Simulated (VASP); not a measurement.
Wanted: the native input for a VASP 6.6.1 run.

* Task: single point
* Functional: PBE
* Potentials or basis: VASP PAW PBE potentials, release 64 (Na_pv, Cu)
* Cutoff: 520 eV
* k mesh: 11 × 11 × 11
* Occupations: gaussian, width 0.0619 eV
* Spin: no spin polarisation
* Dipole correction: no
* k mesh for the DOS: 17 × 17 × 17
* Occupations for the DOS: tetrahedron
* Further INCAR settings: ALGO = Normal; EDIFF = 1e-06; NBANDS = 16

Crystal: NaCu.

```
CELL_PARAMETERS angstrom
3.06079 0.00000 0.00000
0.00000 3.06079 0.00000
0.00000 0.00000 3.06079
ATOMIC_POSITIONS crystal
Na 0.50000 0.50000 0.50000
Cu 0.00000 0.00000 0.00000
```

These files were run (other wordings do the same):

POSCAR

```
NaCu
1.0
    3.0607870000      0.0000000000      0.0000000000
    0.0000000000      3.0607870000      0.0000000000
    0.0000000000      0.0000000000      3.0607870000
Na Cu
1 1
Direct
    0.5000000000      0.5000000000      0.5000000000
    0.0000000000      0.0000000000      0.0000000000
```

INCAR.step1

```
SYSTEM = NaCu
PREC = Accurate
ENCUT = 520
EDIFF = 1E-6
ISMEAR = 0
SIGMA = 0.0619
LREAL = .False.
LASPH = .True.
NELM = 120
ALGO = Normal
ISIF = 2
LWAVE = .False.
LCHARG = .True.
LMAXMIX = 4
GGA = PE
NBANDS = 16
GGA_COMPAT = .False.
NEDOS = 2001
LORBIT = 11
```

KPOINTS.step1

```
regular mesh
0
Gamma
  11 11 11
  0 0 0
```

INCAR.step2

```
SYSTEM = NaCu
PREC = Accurate
ENCUT = 520
EDIFF = 1E-6
ISMEAR = -5
SIGMA = 0.0619
LREAL = .False.
LASPH = .True.
NELM = 120
ALGO = Normal
ISIF = 2
LWAVE = .False.
LCHARG = .False.
LMAXMIX = 4
GGA = PE
LORBIT = 11
NBANDS = 16
NEDOS = 2001
ICHARG = 11
GGA_COMPAT = .False.
```

KPOINTS.step2

```
regular mesh
0
Gamma
  17 17 17
  0 0 0
```

Potentials or basis: VASP PAW PBE potentials, release 64 (Na_pv, Cu).

Launch:

```console
$ cat potpaw_PBE.64/Na_pv/POTCAR potpaw_PBE.64/Cu/POTCAR > POTCAR
$ cp INCAR.step1 INCAR
$ cp KPOINTS.step1 KPOINTS
$ mpirun -np 1 vasp_std > vasp.out
$ cp INCAR.step2 INCAR
$ cp KPOINTS.step2 KPOINTS
$ mpirun -np 1 vasp_std > vasp.out
```

Results of the run:

```json
{
 "Valence electrons inside the program's atomic spheres": "Na 6.19; Cu 9.96"
}
```

Wall time 31 s on 1 thread of Intel Xeon 8481C, on a shared host, peak memory 0.19 GiB.
